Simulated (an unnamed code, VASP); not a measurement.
**Two plane-wave programs on InSb**

The input POSCAR:

```
InSb
1.0
    4.6351943571      0.0000000000      0.0000000000
    0.0000000000      6.5551547240      0.0000000000
    0.0000000000      0.0000000000     24.2703887141
In Sb
5 5
Direct
    0.5000000000      0.5000000000      0.3090185365
    0.0000000000      0.0000000000      0.4045092682
    0.5000000000      0.5000000000      0.5000000000
    0.0000000000      0.0000000000      0.5954907318
    0.5000000000      0.5000000000      0.6909814635
    0.0000000000      0.2500000000      0.3090185365
    0.5000000000      0.7500000000      0.4045092682
    0.0000000000      0.2500000000      0.5000000000
    0.5000000000      0.7500000000      0.5954907318
    0.0000000000      0.2500000000      0.6909814635
```

The input INCAR.step1:

```
PREC = Accurate
ENCUT = 520
ISMEAR = 0
SIGMA = 0.1
LREAL = F
LASPH = T
NELM = 80
LDIPOL = T
IDIPOL = 3
DIPOL = 0.5 0.5 0.500
NBANDS = 56
GGA = PE
ALGO = Normal
EDIFF = 1E-4
LWAVE = T
LCHARG = F
KPAR = 4
```

The input INCAR.step2:

```
PREC = Accurate
ENCUT = 520
EDIFF = 1E-6
ISMEAR = 0
SIGMA = 0.1
LREAL = F
LASPH = T
NELM = 80
ALGO = Normal
ISIF = 2
LWAVE = F
LCHARG = F
LDIPOL = T
IDIPOL = 3
DIPOL = 0.5 0.5 0.500
METAGGA = R2SCAN
LMIXTAU = T
NBANDS = 56
ISTART = 1
KPAR = 4
```

File KPOINTS:

```
regular mesh
0
Gamma
  8 6 1
```

Input for the unnamed code:

```yaml
crystal:
  lattice:
    - [4.6351943571, 0.0, 0.0]
    - [0.0, 6.555154724, 0.0]
    - [0.0, 0.0, 24.2703887141]
  atoms:
    - { symbol: In, position: [0.5, 0.5, 0.3090185365] }
    - { symbol: Sb, position: [0.0, 0.25, 0.3090185365] }
    - { symbol: In, position: [0.0, 0.0, 0.4045092682] }
    - { symbol: Sb, position: [0.5, 0.75, 0.4045092682] }
    - { symbol: In, position: [0.5, 0.5, 0.5] }
    - { symbol: Sb, position: [0.0, 0.25, 0.5] }
    - { symbol: In, position: [0.0, 0.0, 0.5954907318] }
    - { symbol: Sb, position: [0.5, 0.75, 0.5954907318] }
    - { symbol: In, position: [0.5, 0.5, 0.6909814635] }
    - { symbol: Sb, position: [0.0, 0.25, 0.6909814635] }
basis:
  ecutwfc: 500
kpoints:
  mp_grid: { grid: [8, 6, 1] }
hamiltonian:
  xc: r2scan
scf:
  occupations: { method: gaussian, width: 0.1 }
output:
  forces: true
  stress: true
  eigenvalues: true
efield:
  axis: 3
  dipole_correction: true
  ramp_width: 0.04
```

Alike in both runs: task single point; functional r2SCAN; k mesh 8 × 6 × 1; occupations gaussian, width 0.1 eV; no spin polarisation.

|  | VASP | unnamed code |
| --- | --- | --- |
| version | VASP 6.6.1 | unnamed code |
| potentials or method | VASP PAW PBE potentials, release 64 (In_d, Sb) | scalar-relativistic, plane waves, PAW |
| plane-wave cutoff (eV) | 520 | 500 |
| valence electrons in the cell | 90 | 140 |

|  | VASP | unnamed code | unnamed code less VASP |
| --- | --- | --- | --- |
| gap on the k mesh at the Fermi level (eV) | none | none | - |
| rms of the force components (eV/Å) | 0.452 | 0.454 | +0.0025 |

VASP's potentials were made for PBE, not for r2SCAN. A gap of «none» marks a metal or a gap that the smearing closes. The functional is the same, so the differences come from potentials, cutoffs and numerics. VASP's potentials hold 90 valence electrons a cell and the unnamed code's 140, so a difference there can come from the potentials and not from the codes.

Neither program's run includes spin-orbit coupling.

Run times:

|  | unnamed code | VASP |
| --- | --- | --- |
| wall time | 46 s | not given |
| run on | 2 threads | 4 cores (one MPI rank each) |
| processor | AMD EPYC 9R45 (Zen 5) | Intel Xeon Platinum 8488C (Sapphire Rapids) |
| launch command | `dft run input.yaml --threads 2 --pin off --max-ram 5120MiB --backend cpu --events-out ev --progress --plain --runs-dir out` | `mpirun -np 4 vasp_std > vasp.out` |

Each run was timed once on a host shared with other jobs, which can slow it. A run may also have computed things that aren't shown. The unnamed code was a development build. These times show the scale of the cost.
